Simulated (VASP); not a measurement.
# AlN in VASP: single point with PBE+D3(BJ)

Aim: the single point of AlN with PBE+D3(BJ).

Program: VASP 6.6.1. These are calculated values, not measurements. Logs are shortened: lines on timing, memory, paths and dates and some standing lists are left out, and cuts for length are marked.

### 1 The cell of the first run

The cell holds a slab with vacuum, 4 atoms: a = 3.121 Å, b = 3.121 Å, c = 17.500 Å, α = 90.00°, β = 90.00°, γ = 120.00°.

### 2 Single point, PBE+D3(BJ) (layers slid over each other, then relaxed in part)

The input, INCAR:

```
SYSTEM = AlN
PREC     = Accurate       ! precision mode
ENCUT    = 520            ! plane-wave cutoff, eV
EDIFF    = 1E-6           ! SCF threshold, eV
ISMEAR   = 0              ! smearing method
SIGMA    = 0.05           ! smearing width, eV
LREAL    = .FALSE.        ! projectors in reciprocal space
LASPH    = .TRUE.         ! aspherical terms in the spheres
NELM     = 120            ! most SCF steps
ALGO     = Normal         ! electronic algorithm
ISIF     = 2              ! what is computed and relaxed
LWAVE    = .FALSE.        ! write WAVECAR
LCHARG   = .FALSE.        ! write CHGCAR
LDIPOL   = .TRUE.       
IDIPOL   = 3            
DIPOL    = 0.5 0.5 0.325
GGA      = PE             ! functional
IVDW     = 12             ! dispersion correction
NBANDS   = 16             ! bands
GGA_COMPAT= .FALSE.      
NELMDL   = -8
```

The input, KPOINTS:

```
Automatic mesh
0
G
  9 9 1
  0 0 0
```

The input, POSCAR:

```
AlN
1.0
    3.1210850423      0.0000000000      0.0000000000
   -1.5605425212      2.7029389340      0.0000000000
    0.0000000000      0.0000000000     17.5000000000
Al N
2 2
Direct
    0.3333333333      0.6666666667      0.2571428571
    0.5000000000      1.3333333333      0.3924038605
    0.6666666667      0.3333333333      0.2524418867
    0.1666666667      1.6666666667      0.3970947503
```

Potentials or basis: VASP PAW PBE potentials, release 64 (Al, N).

Command:

```bash
> cat potpaw_PBE.64/Al/POTCAR potpaw_PBE.64/N/POTCAR > POTCAR
> mpirun -np 1 vasp_std > vasp.out
```

OUTCAR:

```text
SYSTEM = AlN
   PREC = Accurate
   ENCUT = 520
   EDIFF = 1E-6
   ISMEAR = 0
   LREAL = .FALSE.
   LASPH = .TRUE.
   NELM = 120
   ISIF = 2
   GGA = PE
   IVDW = 12
   NELMDL = -8
 IVDW          = 12

 ion  position               nearest neighbor table
   1  0.333  0.667  0.257-   3 1.80   3 1.80   3 1.80   4 2.50   2 2.74   2 3.02   2 3.28
   2  0.500  0.333  0.392-   4 1.80   4 1.80   4 1.80   3 2.50   1 2.74   1 3.02   1 3.28
   3  0.667  0.333  0.252-   1 1.80   1 1.80   1 1.80   2 2.50
   4  0.167  0.667  0.397-   2 1.80   2 1.80   2 1.80   1 2.50

  LATTYP: Found a hexagonal cell.
 ALAT       =     3.1210850423
 C/A-ratio  =     5.6070244043

  Lattice vectors:

 A1 = (   3.1210850423,   0.0000000000,   0.0000000000)
 A2 = (  -1.5605425212,   2.7029389340,   0.0000000000)
 A3 = (   0.0000000000,   0.0000000000,  17.5000000000)

Analysis of symmetry for initial positions (statically):
=====================================================================
 Subroutine PRICEL returns:
 Original cell was already a primitive cell.

 Routine SETGRP: Setting up the symmetry group for a
 hexagonal supercell.

 Subroutine GETGRP returns: Found  1 space group operations
 (whereof  1 operations were pure point group operations)
 out of a pool of 24 trial point group operations.

The static configuration has the point symmetry C_1 .

Analysis of symmetry for dynamics (positions and initial velocities):
=====================================================================
 Subroutine PRICEL returns:
 Original cell was already a primitive cell.

 Routine SETGRP: Setting up the symmetry group for a
 hexagonal supercell.

 Subroutine GETGRP returns: Found  1 space group operations
 (whereof  1 operations were pure point group operations)
 out of a pool of 24 trial point group operations.

The dynamic configuration has the point symmetry C_1 .

 Subroutine INISYM returns: Found  1 space group operations
 (whereof  1 operations are pure point group operations),
 and found     1 'primitive' translations

----------------------------------------------------------------------------------------

                                     Primitive cell

  volume of cell :     147.6318

  direct lattice vectors                    reciprocal lattice vectors
     3.121085042  0.000000000  0.000000000     0.320401395  0.184983831  0.000000000
    -1.560542521  2.702938934  0.000000000     0.000000000  0.369967663  0.000000000
     0.000000000  0.000000000 17.500000000     0.000000000  0.000000000  0.057142857

[... 98 lines left out ...]
   NELECT =      16.0000    total number of electrons
   NUPDOWN=      -1.0000    fix difference up-down
   EMIN   =  10.00;   EMAX   =-10.00  energy-range for DOS
   EFERMI =   0.00;   METHOD = LEGACY
   ISMEAR =     0;   SIGMA  =   0.05  broadening in eV -4-tet -1-fermi 0-gaus
   EFERMI_NEDOS =   21; number of points for ismear=-14 and -15
   IALGO  =     38    algorithm
   IMIX   =      4    mixing-type and parameters
     AMIX     =   0.40;   BMIX     =  1.00
     AMIX_MAG =   1.60;   BMIX_MAG =  1.00
  volume/ion in A,a.u.               =      36.91       249.07
  Fermi-wavevector in a.u.,A,eV,Ry     =   0.780527  1.474983  8.288984  0.609223
  Thomas-Fermi vector in A             =   1.883857
   LORBIT       =      0    0 simple, 1 ext, 2 COOP (PROOUT), +10 PAW based schemes
   GGA     = PE    functional components
   LHFCALC =     F    Hartree Fock is set to
   AEXX    =    0.0000 exact exchange contribution
   IVDW    =    12    specifies the selected vdW correction
   LEPSILON=     F    determine dielectric tensor
   LRPA    =     F    only Hartree local field effects (RPA)
 non-spin polarized calculation
 Gauss-broadening in eV      SIGMA  =   0.05
  energy-cutoff  :      520.00
  volume of cell :      147.63
 maximum number of plane-waves:      4006
   NGX = 11   NGY = 11   NGZ = 65

 dipolmoment           0.000000      0.000000      0.000001 electrons x Angstroem

 number of electron      15.9999998 magnetization

 dipolmoment           0.000000      0.000000     -0.000076 electrons x Angstroem

 Free energy of the ion-electron system (eV)
  ---------------------------------------------------
  ext. energy  EPLUGINS =         0.00000000
  ---------------------------------------------------
  free energy    TOTEN  =       -27.99183335 eV

  energy without entropy =      -27.99183335  energy(sigma->0) =      -27.99183335

 E-fermi :  -1.8087     XC(G=0):  -3.9059

 val. band max:       -2.0226438402   @ k =  -0.2222   0.4444   0.0000
 cond. band min:       0.9897826188   @ k =   0.0000   0.0000   0.0000
 fundamental gap:      3.0124264590
 Fermi energy:        -1.8086707058

 k-point     1 :       0.0000    0.0000    0.0000
  band No.  band energies     occupation
      1     -16.8418      2.00000
      2     -15.7001      2.00000
      3      -6.2479      2.00000
      4      -3.3700      2.00000
      5      -3.2950      2.00000
      6      -3.2137      2.00000
[... 433 lines left out ...]
      3      -7.1670      2.00000
      4      -6.6985      2.00000
      5      -4.5328      2.00000
      6      -4.1216      2.00000
[... 8 lines left out ...]
     15       7.2453      0.00000
     16       7.8716      0.00000

 [... further k-points ...]

------------------------ aborting loop because EDIFF is reached ----------------------------------------

 vacuum level on the upper side and lower side of the slab       (xc-potential included)        -0.142        -0.140

 Edisp (eV)   -0.65016

 E8    (eV) :    -0.2674

  FORCE on cell =-STRESS in cart. coord.  units (eV):
  Direction    XX          YY          ZZ          XY          YZ          ZX
  --------------------------------------------------------------------------------------
  -------------------------------------------------------------------------------------
  Total       1.46466     2.37000    -0.02967     0.64679    -0.03902     3.23346
  in kB      15.89520    25.72044    -0.32197     7.01931    -0.42343    35.09123
  external pressure =       13.76 kB  Pullay stress =        0.00 kB

 VOLUME and BASIS-vectors are now :
 -----------------------------------------------------------------------------
  energy-cutoff  :      520.00
  volume of cell :      147.63
      direct lattice vectors                 reciprocal lattice vectors
     3.121085042  0.000000000  0.000000000     0.320401395  0.184983831  0.000000000
    -1.560542521  2.702938934  0.000000000     0.000000000  0.369967663  0.000000000
     0.000000000  0.000000000 17.500000000     0.000000000  0.000000000  0.057142857

 POSITION                                       TOTAL-FORCE (eV/Angst)
 -----------------------------------------------------------------------------------
     -0.00000      1.80196      4.50000        -0.572394      0.188527     -0.000758
      1.04036      0.90098      6.86707         0.572336     -0.188521     -0.000578
      1.56054      0.90098      4.41773        -0.742235     -0.160878      0.000739
     -0.52018      1.80196      6.94916         0.742292      0.160872      0.000597
 -----------------------------------------------------------------------------------
    total drift:                               -0.000000      0.000000      0.000051

  FREE ENERGIE OF THE ION-ELECTRON SYSTEM (eV)
  ---------------------------------------------------
  free  energy   TOTEN  =       -28.6419885317 eV

  energy  without entropy=      -28.6419885317  energy(sigma->0) =      -28.64198853

 vacuum level on the upper side and lower side of the slab         3.208         3.210
```

stdout:

```text
POSCAR found type information on POSCAR AlN
 POSCAR found :  2 types and       4 ions
 scaLAPACK will be used
 LDA part: xc-table for (Slater+PW92), standard interpolation
 POSCAR, INCAR and KPOINTS ok, starting setup
 FFT: planning ... GRIDC
 FFT: planning ... GRID_SOFT
 FFT: planning ... GRID
 WAVECAR not read
 entering main loop
```

Run time: 79 s. Hardware: 1 thread of Intel Xeon 8481C, shared host; peak memory 0.31 GiB.

What came out:

```
Free energy                : -28.6420 eV
Largest force              : 0.760 eV/Å
Band gap on the k mesh     : 3.01 eV (least direct gap 3.83 eV)
Dispersion energy per atom : -0.163 eV
```

Forces on the atoms (eV/Å):
```
Al  -0.572  0.189 -0.001
Al   0.572 -0.189 -0.001
N   -0.742 -0.161  0.001
N    0.742  0.161  0.001
```

Caveat: the cell differs from its parent crystal (layers slid over each other, then relaxed in part).
